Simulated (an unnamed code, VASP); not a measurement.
**One calculation of Si, two programs**

INCAR

```
SYSTEM = Si
PREC = Accurate
ENCUT = 520
EDIFF = 1E-7
ISMEAR = 0
SIGMA = 0.05
LREAL = .FALSE.
LASPH = .TRUE.
NELM = 60
ALGO = Normal
ISIF = 2
LWAVE = .FALSE.
LCHARG = .FALSE.
GGA = PE
NBANDS = 16
```

KPOINTS

```
regular mesh
0
G
  12 12 12
  0 0 0
```

File POSCAR:

```
Si
1.0
   -3.4498702836      3.4498702836      1.9122630982
    3.4498702836     -3.4498702836      1.9122630982
    3.4498702836      3.4498702836     -1.9122630982
Si
4
Direct
    0.1786105079      0.1786105079      0.3572210158
    0.8213894921      0.8213894921      0.6427789842
    0.1786105079      0.8213894921      0.0000000000
    0.8213894921      0.1786105079      0.0000000000
```

Input for the unnamed code:

```yaml
crystal:
  lattice:
    - [-3.4498702836, 3.4498702836, 1.9122630982]
    - [3.4498702836, -3.4498702836, 1.9122630982]
    - [3.4498702836, 3.4498702836, -1.9122630982]
  atoms:
    - { symbol: Si, position: [0.1786105079, 0.1786105079, 0.3572210158] }
    - { symbol: Si, position: [0.8213894921, 0.8213894921, 0.6427789842] }
    - { symbol: Si, position: [0.1786105079, 0.8213894921, 0.0] }
    - { symbol: Si, position: [0.8213894921, 0.1786105079, 0.0] }
basis:
  ecutwfc: 420
kpoints:
  mp_grid: { grid: [12, 12, 12] }
hamiltonian:
  xc: pbe
  pseudopotentials: { kind: paw, paw: { folder: soft_1 } }
scf:
  occupations: { method: gaussian, width: 0.05 }
output:
  forces: true
  stress: true
  eigenvalues: true
```

Alike in both runs: task single point; functional PBE; k mesh 12 × 12 × 12; occupations gaussian, width 0.05 eV; no spin polarisation.

```csv
,VASP,unnamed code
version,VASP 6.6.1,unnamed code
potentials or method,"VASP PAW PBE potentials, release 64 (Si)","scalar-relativistic, plane waves, PAW"
plane-wave cutoff (eV),520,420
valence electrons in the cell,16,16
```

|  | VASP | unnamed code | unnamed code less VASP |
| --- | --- | --- | --- |
| gap on the k mesh at the Fermi level (eV) | 0.22 | 0.21 | -0.001 |
| least direct gap on the mesh (eV) | 0.95 | 0.95 | -0.002 |
| pressure (GPa) | -3.6 | -3.6 | +0.04 |
| traceless stress, the component that is largest in VASP (GPa) | 3.98 | 3.98 | +0.002 |
| rms of the force components (eV/Å) | 0.222 | 0.223 | +0.0011 |

Atom by atom the forces differ by 0.001 eV/Å (rms over components). The functional is the same, so the differences come from potentials, cutoffs and numerics.

How long it took:

|  | unnamed code | VASP |
| --- | --- | --- |
| wall time | 10 s | not given |
| run on | 1 thread | 1 core |
| processor | AMD EPYC 7R43 (Zen 3) | AMD EPYC 7R13 (Zen 3) |
| launch command | `dft run input.yaml --threads 1 --pin off --max-ram 2048MiB --backend cpu --events-out ev --progress --plain --runs-dir out` | `mpirun -np 1 vasp_std > vasp.out` |

Each time is that of a single run on a host shared with other jobs, which can slow it. A time includes anything else that the run computed. The unnamed code was a development build.
